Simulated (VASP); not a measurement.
A run of VASP 6.6.1 is set up as follows.

INCAR

```
PREC = Accurate
ENCUT = 520
EDIFF = 1E-6
ISMEAR = 0
SIGMA = 0.05
LREAL = False
LASPH = True
NELM = 100
ALGO = Normal
ISIF = 2
LWAVE = False
LCHARG = False
NBANDS = 46
```

The input KPOINTS:

```
Automatic mesh
0
Gamma
  10 10 3
```

The input POSCAR:

```
GaN
1.0
   -3.1799996605      0.0000000000      0.0000000000
   -1.5899998302     -2.7539604900      0.0000000000
   -2.3849997454     -1.3769802450     10.3320000000
Ga N
4 4
Direct
   -0.1197916667     -0.1197916667      0.9062500000
    0.1302083333      0.1302083333      0.4062500000
    0.5885416667      0.5885416667      0.1562500000
    0.3385416667      0.3385416667      0.6562500000
    0.2864583333      0.2864583333      0.0937500000
    0.0364583333      0.0364583333      0.5937500000
    0.4947916667      0.4947916667      0.3437500000
    0.2447916667      0.2447916667      0.8437500000
```

Potentials or basis: VASP PAW LDA potentials, release 64 (Ga_d, N).

Command:

```sh
$ cat potpaw_LDA.64/Ga_d/POTCAR potpaw_LDA.64/N/POTCAR > POTCAR
$ mpirun -np 1 vasp_std > vasp.out
```

**Question.** Predict the band gap on the k mesh.

**Answer.** 1.19 eV.

**Question.** Predict the pressure.

**Answer.** -4.6 GPa.

**Question.** What does it give for the largest force?

**Answer.** 0.813 eV/Å.

Stress tensor (GPa, compression positive):
```
-5.49  3.25 -1.88
 3.25 -9.24 -1.08
-1.88 -1.08  0.91
```

Caveat: the cell stands under tension.

The LDA single point behind this (8 atoms in its input) took 6.2 min of wall time on one MPI rank of Intel Xeon Platinum 8488C (Sapphire Rapids). The host was shared with other jobs, which can slow a run.
